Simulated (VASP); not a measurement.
Set up this calculation in VASP 6.6.1, as the native input.

| Item | Value |
| --- | --- |
| Task | single point |
| Functional | PBE |
| Potentials or basis | VASP PAW PBE potentials, release 64 (Sn_d, Pb_d, O) |
| Cutoff | 520 eV |
| k mesh | 4 × 4 × 2 |
| Occupations | gaussian, width 0.1 eV |
| Spin | no spin polarisation |
| Dipole correction | no |
| Further INCAR settings | ALGO = Normal; EDIFF = 1e-06; NBANDS = 50 |

The structure of SnPbO2 lies in POSCAR:

```
SnPbO2
1.0
    0.0000000000      3.9458024472      0.0000000000
    0.0000000000      0.0000000000      5.2225437386
    7.8916048945      0.0000000000      0.0000000000
Sn Pb O
2 2 4
Direct
    0.0000000000      0.2120841189      0.5000000000
    1.0000000000      0.2120841189      0.0000000000
    0.5000000000      0.7596287094      0.2500000000
    0.5000000000      0.7596287094      0.7500000000
    0.5000000000      0.0091435859      0.5000000000
    0.5000000000      0.0091435859      1.0000000000
    0.0000000000      0.0091435859      0.2500000000
    0.0000000000      0.0091435859      0.7500000000
```

These files were run (other wordings do the same):

INCAR

```
PREC = Accurate
ENCUT = 520
EDIFF = 1E-6
ISMEAR = 0
SIGMA = 0.1
LREAL = F
LASPH = T
NELM = 100
ALGO = Normal
ISIF = 2
LWAVE = F
LCHARG = T
GGA = PE
LELF = T
LVHAR = T
NBANDS = 50
```

KPOINTS

```
regular mesh
0
Gamma
  4 4 2
```

Potentials or basis: VASP PAW PBE potentials, release 64 (Sn_d, Pb_d, O).

Command:

```sh
$ cat potpaw_PBE.64/Sn_d/POTCAR potpaw_PBE.64/Pb_d/POTCAR potpaw_PBE.64/O/POTCAR > POTCAR
$ mpirun -np 1 vasp_std > vasp.out
```

It gave:

The pressure is 0.2 GPa, the largest force is 0.057 eV/Å and the band gap on the k mesh is 1.08 eV.

Caveat: spin-orbit coupling is left out, which moves the levels of the heavy elements.

Wall time 85 s on 1 thread of AMD EPYC 9R45 96-Core Processor (Zen 5), with other jobs on the host, peak memory 0.3 GiB.
